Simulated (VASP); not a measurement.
ZrS2, 9 atoms in the cell. It takes space group P4/mmm (No. 123, tetragonal). The conventional cell has a = 7.113 Å, b = 7.113 Å, c = 4.762 Å, α = 90.00°, β = 90.00°, γ = 90.00°. Zr (site symmetry 4/mmm) has 12 S at 3.20 to 3.56 Å and 8 Zr at 4.28 Å within 4.3 Å. Within 3.1 Å of Zr (site symmetry mmm) lie 6 S at 2.38 to 2.54 Å. S (site symmetry m2m) has 4 Zr at 2.54 to 3.20 Å and 6 S at 3.03 to 3.48 Å within 3.5 Å. Within 3.1 Å of S (site symmetry mmm) lie 2 Zr at 2.38 Å. 

| Item | Value |
| --- | --- |
| Program | VASP 6.6.1 |
| Task | single point |
| Functional | PBE |
| Potentials or basis | VASP PAW PBE potentials, release 64 (Zr_sv, S) |
| Cutoff | 500 eV |
| k mesh | 6 × 6 × 8 |
| Occupations | gaussian, width 0.01 eV |
| Spin | no spin polarisation |
| Dipole correction | no |
| Further INCAR settings | ALGO = Normal; EDIFF = 1e-06; NBANDS = 46 |

Potentials or basis: VASP PAW PBE potentials, release 64 (Zr_sv, S).

The run is started by

```console
$ cat potpaw_PBE.64/Zr_sv/POTCAR potpaw_PBE.64/S/POTCAR > POTCAR
$ mpirun -np 1 vasp_std > vasp.out
```

Hardware: 1 thread of Intel Xeon 8259CL (shared host).

Task: Estimate the wall time of this run.

Result: Run time: 22 min on 1 thread of Intel Xeon 8259CL, with other jobs on the host, peak memory 0.56 GiB. Counts: scf iterations 17, k points 50.
